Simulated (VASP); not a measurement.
# NiO (Fm-3m) in VASP: notebook

NiO is run at these levels: PBE; tasks: single point, relaxation of shape and atoms at fixed volume.

All numbers are computed with VASP 6.6.1; they aren't measurements. Logs are shortened: lines on timing, memory, paths and dates and some standing lists are left out, and cuts for length are marked.

### 1 The cell of the first run

The structure is cubic, space group Fm-3m (No. 225). The conventional cell has a = 4.187 Å, b = 4.187 Å, c = 4.187 Å, α = 90.00°, β = 90.00°, γ = 90.00°. Within 2.8 Å of Ni (site symmetry m-3m) lie 6 O at 2.09 Å. Within 2.8 Å of O (site symmetry m-3m) lie 6 Ni at 2.09 Å.

### 2 Single point, PBE (9.17 Å³/atom)

The input, INCAR:

```
ALGO = Normal
EDIFF = 1E-6
ENCUT = 520
GGA = PE
ISIF = 2
ISMEAR = 0
LASPH = True
LCHARG = True
LELF = True
LREAL = False
LVHAR = True
LWAVE = False
NBANDS = 15
NELM = 60
PREC = Accurate
SIGMA = 0.05
```

The input, KPOINTS:

```
k-points
0
Gamma
  14 14 14
```

The input, POSCAR:

```
NiO
1.0
    1.4802574848      0.8546270573      2.4172370487
   -1.4802574848      0.8546270573      2.4172370487
    0.0000000000     -1.7092541147      2.4172370487
Ni O
1 1
Direct
    1.0000000000      0.0000000000      0.0000000000
    0.5000000000      0.5000000000      0.5000000000
```

Potentials or basis: VASP PAW PBE potentials, release 64 (Ni, O).

Launch:

```
> cat potpaw_PBE.64/Ni/POTCAR potpaw_PBE.64/O/POTCAR > POTCAR
> mpirun -np 1 vasp_std > vasp.out
```

OUTCAR:

```text
EDIFF = 1E-6
   ENCUT = 520
   GGA = PE
   ISIF = 2
   ISMEAR = 0
   LASPH = True
   LREAL = False
   NELM = 60
   PREC = Accurate

 ion  position               nearest neighbor table
   1  0.000  0.000  0.000-   2 2.09   2 2.09   2 2.09   2 2.09   2 2.09   2 2.09
   2  0.500  0.500  0.500-   1 2.09   1 2.09   1 2.09   1 2.09   1 2.09   1 2.09

  LATTYP: Found a face centered cubic cell.
 ALAT       =     4.1867850621

  Lattice vectors:

 A1 = (   1.4802574848,   0.8546270573,   2.4172370487)
 A2 = (  -1.4802574848,   0.8546270573,   2.4172370487)
 A3 = (   0.0000000000,  -1.7092541147,   2.4172370487)

Analysis of symmetry for initial positions (statically):
=====================================================================
 Subroutine PRICEL returns:
 Original cell was already a primitive cell.

 Routine SETGRP: Setting up the symmetry group for a
 face centered cubic supercell.

 Subroutine GETGRP returns: Found 48 space group operations
 (whereof 48 operations were pure point group operations)
 out of a pool of 48 trial point group operations.

The static configuration has the point symmetry O_h .

Analysis of symmetry for dynamics (positions and initial velocities):
=====================================================================
 Subroutine PRICEL returns:
 Original cell was already a primitive cell.

 Routine SETGRP: Setting up the symmetry group for a
 face centered cubic supercell.

 Subroutine GETGRP returns: Found 48 space group operations
 (whereof 48 operations were pure point group operations)
 out of a pool of 48 trial point group operations.

The dynamic configuration has the point symmetry O_h .

 Subroutine INISYM returns: Found 48 space group operations
 (whereof 48 operations are pure point group operations),
 and found     1 'primitive' translations

----------------------------------------------------------------------------------------

                                     Primitive cell

  volume of cell :      18.3478

  direct lattice vectors                    reciprocal lattice vectors
     1.480257485  0.854627057  2.417237049     0.337779072  0.195016838  0.137898488
    -1.480257485  0.854627057  2.417237049    -0.337779072  0.195016838  0.137898488
     0.000000000 -1.709254115  2.417237049     0.000000000 -0.390033677  0.137898488

  length of vectors
     2.960504109  2.960504109  2.960504109     0.413693439  0.413693439  0.413693439

  position of ions in fractional coordinates (direct lattice)
     0.000000000  0.000000000  0.000000000
     0.500000000  0.500000000  0.500000000

[... 89 lines left out ...]
   EMIN   =  10.00;   EMAX   =-10.00  energy-range for DOS
   EFERMI =   0.00;   METHOD = LEGACY
   ISMEAR =     0;   SIGMA  =   0.05  broadening in eV -4-tet -1-fermi 0-gaus
   EFERMI_NEDOS =   21; number of points for ismear=-14 and -15
   IALGO  =     38    algorithm
   IMIX   =      4    mixing-type and parameters
     AMIX     =   0.40;   BMIX     =  1.00
     AMIX_MAG =   1.60;   BMIX_MAG =  1.00
  volume/ion in A,a.u.               =       9.17        61.91
  Fermi-wavevector in a.u.,A,eV,Ry     =   1.564060  2.955644 33.283703  2.446283
  Thomas-Fermi vector in A             =   2.666739
   LORBIT       =      0    0 simple, 1 ext, 2 COOP (PROOUT), +10 PAW based schemes
   GGA     = PE    functional components
   LHFCALC =     F    Hartree Fock is set to
   AEXX    =    0.0000 exact exchange contribution
   IVDW    =     0    specifies the selected vdW correction
   LEPSILON=     F    determine dielectric tensor
   LRPA    =     F    only Hartree local field effects (RPA)
 non-spin polarized calculation
 Gauss-broadening in eV      SIGMA  =   0.05
  energy-cutoff  :      520.00
  volume of cell :       18.35
 maximum number of plane-waves:       531
 NGX is ok and might be reduce to    24
   NGX = 11   NGY = 11   NGZ = 11

 number of electron      16.0000000 magnetization

 Free energy of the ion-electron system (eV)
  ---------------------------------------------------
  ext. energy  EPLUGINS =         0.00000000
  ---------------------------------------------------
  free energy    TOTEN  =       -11.37637139 eV

  energy without entropy =      -11.37323134  energy(sigma->0) =      -11.37480136

 E-fermi :   7.7165     XC(G=0): -12.6426

 val. band max:        7.7127723441   @ k =   0.2857   0.0714   0.0000
 cond. band min:       7.7301496504   @ k =   0.3571   0.1429   0.0000
 fundamental gap:      0.0173773063
 Fermi energy:         7.7165346769

 k-point     1 :       0.0000    0.0000    0.0000
  band No.  band energies     occupation
      1     -12.6201      2.00000
      2       4.6809      2.00000
      3       4.6809      2.00000
      4       4.6810      2.00000
      5       5.9218      2.00000
      6       5.9219      2.00000
      7       5.9219      2.00000
      8       6.2398      2.00000
      9       6.2398      2.00000
     10       9.3632      0.00000
     11      25.5902      0.00000
     12      26.8121      0.00000
     13      26.8121      0.00000
     14      26.8122      0.00000
[... 401 lines left out ...]
      2       1.5307      2.00000
      3       3.2041      2.00000
      4       3.4500      2.00000
      5       5.8776      2.00000
      6       6.5180      2.00000
      7       6.7668      2.00000
      8       7.2569      2.00000
      9       7.9004      0.00000
     10      12.7844      0.00000
     11      20.3919      0.00000
     12      22.2912      0.00000
     13      24.1149      0.00000
     14      26.4614      0.00000
     15      32.0554      0.00000

 [... further k-points ...]

------------------------ aborting loop because EDIFF is reached ----------------------------------------

  FORCE on cell =-STRESS in cart. coord.  units (eV):
  Direction    XX          YY          ZZ          XY          YZ          ZX
  --------------------------------------------------------------------------------------
  -------------------------------------------------------------------------------------
  Total       -0.4207787     -0.4207787     -0.4207741      0.0000000      0.0000000     -0.0000000
  in kB      -36.7434492    -36.7434492    -36.7430448      0.0000000      0.0000000     -0.0000000
  external PRESSURE =     -36.7433144 kB  Pullay stress =       0.0000000 kB

 VOLUME and BASIS-vectors are now :
 -----------------------------------------------------------------------------
  energy-cutoff  :      520.00
  volume of cell :       18.35
      direct lattice vectors                 reciprocal lattice vectors
     1.480257485  0.854627057  2.417237049     0.337779072  0.195016838  0.137898488
    -1.480257485  0.854627057  2.417237049    -0.337779072  0.195016838  0.137898488
     0.000000000 -1.709254115  2.417237049     0.000000000 -0.390033677  0.137898488

 POSITION                                       TOTAL-FORCE (eV/Angst)
 -----------------------------------------------------------------------------------
      0.00000      0.00000      0.00000        -0.000000     -0.000000     -0.000000
      0.00000     -0.00000      3.62586         0.000000      0.000000      0.000000
 -----------------------------------------------------------------------------------
    total drift:                               -0.000000      0.000000     -0.000000

  FREE ENERGIE OF THE ION-ELECTRON SYSTEM (eV)
  ---------------------------------------------------
  free  energy   TOTEN  =       -11.3763713880 eV

  energy  without entropy=      -11.3732313397  energy(sigma->0) =      -11.37480136
```

stdout:

```text
POSCAR found type information on POSCAR NiO
 POSCAR found :  2 types and       2 ions
 scaLAPACK will be used
 LDA part: xc-table for (Slater+PW92), standard interpolation
 POSCAR, INCAR and KPOINTS ok, starting setup
 FFT: planning ... GRIDC
 FFT: planning ... GRID_SOFT
 FFT: planning ... GRID
 WAVECAR not read
 entering main loop
```

It took 10 s on 1 thread of Intel Xeon 6975P-C (Granite Rapids), shared host; peak memory 0.15 GiB.

What came out:

| Item | Value |
| --- | --- |
| Free energy | -11.3764 eV |
| Pressure | -3.7 GPa |
| Band gap on the k mesh | zero (bands 8 and 9 overlap by 2.79 eV) |

Caveat: the cell stands under tension; the run has no spin polarisation; semilocal functionals often make such compounds metallic where correlation or magnetic order opens a gap, which also shifts bond lengths.

### 3 Single point, PBE (9.35 Å³/atom)

This run uses another cell than the first one, of 9.35 Å³/atom.

The input, INCAR:

```
SYSTEM = NiO
PREC     = Accurate       ! precision mode
ENCUT    = 520            ! plane-wave cutoff, eV
EDIFF    = 1E-6           ! SCF threshold, eV
ISMEAR   = 0              ! smearing method
SIGMA    = 0.05           ! smearing width, eV
LREAL    = .FALSE.        ! projectors in reciprocal space
LASPH    = .TRUE.         ! aspherical terms in the spheres
NELM     = 80             ! most SCF steps
ALGO     = Normal         ! electronic algorithm
ISIF     = 2              ! what is computed and relaxed
LWAVE    = .FALSE.        ! write WAVECAR
LCHARG   = .FALSE.        ! write CHGCAR
GGA      = PE             ! functional
NBANDS   = 15             ! bands
```

The input, KPOINTS:

```
Automatic mesh
0
G
  14 14 14
  0 0 0
```

The input, POSCAR:

```
NiO
1.0
    1.4898698157      0.8601767392      2.4329338330
   -1.4898698157      0.8601767392      2.4329338330
    0.0000000000     -1.7203534784      2.4329338330
Ni O
1 1
Direct
    1.0000000000      0.0000000000      0.0000000000
    0.5000000000      0.5000000000      0.5000000000
```

Potentials or basis: VASP PAW PBE potentials, release 64 (Ni, O).

Launch:

```
> cat potpaw_PBE.64/Ni/POTCAR potpaw_PBE.64/O/POTCAR > POTCAR
> mpirun -np 1 vasp_std > vasp.out
```

Wall time 9.9 s (1 thread of Intel Xeon 6975P-C (Granite Rapids), shared host); peak memory 0.15 GiB.

Results (log left out):

```
Free energy            : -11.3643 eV
Pressure               : -7.2 GPa
Band gap on the k mesh : zero (bands 8 and 9 overlap by 2.71 eV)
```

Levels at points of the mesh, in eV from the Fermi level:
```tsv
k point	band 4	band 5	band 6	band 7	band 8	band 9	band 10	band 11	band 12	band 13
(0.00, 0.00, 0.00)	-2.95	-1.73	-1.73	-1.73	-1.43	-1.43	1.55	17.82	18.96	18.96
(0.50, 0.00, 0.00)	-5.18	-0.95	-0.95	-0.60	1.28	1.28	5.67	9.87	14.10	14.10
(0.50, 0.50, 0.00)	-4.18	-2.65	-1.06	-0.70	-0.70	-0.59	6.33	10.44	12.42	16.48
```

Caveat: the cell stands under tension; the run has no spin polarisation; semilocal functionals often make such compounds metallic where correlation or magnetic order opens a gap, which also shifts bond lengths. With open d or f shells a metallic result of PBE can be an artefact of self-interaction; +U or a hybrid may open a gap.

### 4 Relaxation of shape and atoms at fixed volume, PBE (8.63 Å³/atom)

This run uses another cell than the first one, of 8.63 Å³/atom.

The input, INCAR:

```
SYSTEM = NiO
  PREC = Accurate
  ENCUT = 600
  EDIFF = 1E-7
  ISMEAR = 0
  SIGMA = 0.05
  LREAL = .False.
  LASPH = .True.
  NELM = 100
  ALGO = Normal
  ISIF = 4
  LWAVE = .False.
  LCHARG = .False.
  GGA = PE
  IBRION = 2
  NSW = 60
  EDIFFG = -0.01
```

The input, KPOINTS:

```
regular mesh
0
Gamma
  14 14 14
  0 0 0
```

The input, POSCAR:

```
NiO
1.0
    1.4506443566      0.8375299098      2.3688792790
   -1.4506443566      0.8375299098      2.3688792790
    0.0000000000     -1.6750598196      2.3688792790
Ni O
1 1
Direct
    1.0000000000      0.0000000000      0.0000000000
    0.5000000000      0.5000000000      0.5000000000
```

Launch:

```
> cat potpaw_PBE.64/Ni/POTCAR potpaw_PBE.64/O/POTCAR > POTCAR
> mpirun -np 1 vasp_std > vasp.out
```

It took 8.3 s on 1 thread of Intel Xeon 6975P-C (Granite Rapids), shared host; peak memory 0.16 GiB.

Results (log left out):

| Quantity | Value |
| --- | --- |
| Free energy | -11.3603 eV |
| Pressure after relaxing | 9.2 GPa |
| Band gap on the k mesh | zero (bands 8 and 9 overlap by 3.05 eV) |

Final structure:
```
CELL_PARAMETERS angstrom
1.45064 0.83753 2.36888
-1.45064 0.83753 2.36888
0.00000 -1.67506 2.36888
ATOMIC_POSITIONS crystal
Ni 0.00000 0.00000 0.00000
O 0.50000 0.50000 0.50000
```

Levels at points of the mesh, in eV from the Fermi level:
```tsv
k point	band 4	band 5	band 6	band 7	band 8	band 9	band 10	band 11	band 12
(0.00, 0.00, 0.00)	-3.31	-2.01	-2.01	-2.01	-1.64	-1.64	1.96	18.03	19.53
(0.50, 0.00, 0.00)	-5.78	-1.10	-1.10	-0.69	1.41	1.41	5.79	10.60	14.56
(0.50, 0.50, 0.00)	-4.66	-3.08	-1.21	-0.81	-0.81	-0.58	6.79	10.92	12.72
```

Caveat: the relaxation stopped at its first step, so nothing moved; the run has no spin polarisation; semilocal functionals often make such compounds metallic where correlation or magnetic order opens a gap, which also shifts bond lengths. Spin polarisation is off, so any magnetic state and its effect on volume and gap are missing.

### 5 Relaxation of shape and atoms at fixed volume, PBE (8.81 Å³/atom)

This run uses another cell than the first one, of 8.81 Å³/atom.

The input, INCAR:

```
SYSTEM = NiO
PREC = Accurate ; ENCUT = 600
EDIFF = 1E-6 ; ISMEAR = 0
SIGMA = 0.05 ; LREAL = .FALSE.
LASPH = .TRUE. ; NELM = 100
ALGO = Normal ; ISIF = 4
LWAVE = .FALSE. ; LCHARG = .FALSE.
GGA = PE ; IBRION = 2
NSW = 60 ; EDIFFG = -0.01
```

The input, KPOINTS:

```
Automatic mesh
0
G
  14 14 14
  0 0 0
```

The input, POSCAR:

```
NiO
1.0
    1.4606491166      0.8433061607      2.3852168937
   -1.4606491166      0.8433061607      2.3852168937
    0.0000000000     -1.6866123213      2.3852168937
Ni O
1 1
Direct
    1.0000000000      0.0000000000      0.0000000000
    0.5000000000      0.5000000000      0.5000000000
```

Launch:

```
> cat potpaw_PBE.64/Ni/POTCAR potpaw_PBE.64/O/POTCAR > POTCAR
> mpirun -np 1 vasp_std > vasp.out
```

It took 7.9 s on 1 thread of Intel Xeon 6975P-C (Granite Rapids), shared host; peak memory 0.16 GiB.

It converged, with:

```
Free energy             : -11.3763 eV
Pressure after relaxing : 4.4 GPa
Band gap on the k mesh  : zero (bands 8 and 9 overlap by 2.96 eV)
```

Final structure:
```xyz
2
Lattice="1.4606 0.8433 2.3852 -1.4606 0.8433 2.3852 0.0000 -1.6866 2.3852" Properties=species:S:1:pos:R:3 pbc="T T T"
Ni    0.0000    0.0000    0.0000
O     0.0000    0.0000    3.5778
```

Levels at points of the mesh, in eV from the Fermi level:
| k point | band 5 | band 6 | band 7 | band 8 | band 9 | band 10 | band 11 | band 12 |
| --- | --- | --- | --- | --- | --- | --- | --- | --- |
| (0.00, 0.00, 0.00) | -1.93 | -1.93 | -1.93 | -1.58 | -1.58 | 1.85 | 17.98 | 19.38 |
| (0.50, 0.00, 0.00) | -1.06 | -1.06 | -0.67 | 1.38 | 1.38 | 5.76 | 10.41 | 14.44 |
| (0.50, 0.50, 0.00) | -2.96 | -1.17 | -0.78 | -0.78 | -0.59 | 6.66 | 10.80 | 12.64 |

Caveat: the relaxation stopped at its first step, so nothing moved; the run has no spin polarisation; semilocal functionals often make such compounds metallic where correlation or magnetic order opens a gap, which also shifts bond lengths. With open d or f shells a metallic result of PBE can be an artefact of self-interaction; +U or a hybrid may open a gap.

### 6 Summary

| task | cell | cutoff (eV) | gap on the mesh (eV) | pressure (GPa) |
| --- | --- | --- | --- | --- |
| single point | a = 2.961 Å, angles 60.0°, 2 atoms | 520 | none | -3.7 |
| single point | a = 2.980 Å, angles 60.0°, 2 atoms | 520 | none | -7.2 |
| relaxation of shape and atoms at fixed volume | relaxed from a = 2.901 Å, angles 60.0°, 2 atoms | 600 | none | 9.2 |
| relaxation of shape and atoms at fixed volume | relaxed from a = 2.921 Å, angles 60.0°, 2 atoms | 600 | none | 4.4 |

Alike in all rows: level PBE; potentials or basis VASP PAW PBE potentials, release 64 (Ni, O); no spin polarisation; k mesh 14 × 14 × 14; smearing gaussian 0.05 eV.

Caveats: the run has no spin polarisation; semilocal functionals often make such compounds metallic where correlation or magnetic order opens a gap, which also shifts bond lengths; the cell stands under tension (at least some runs); the relaxation stopped at its first step, so nothing moved (at least some runs).

Total energies depend on the potentials used, so only differences within one code and one set of settings carry meaning.
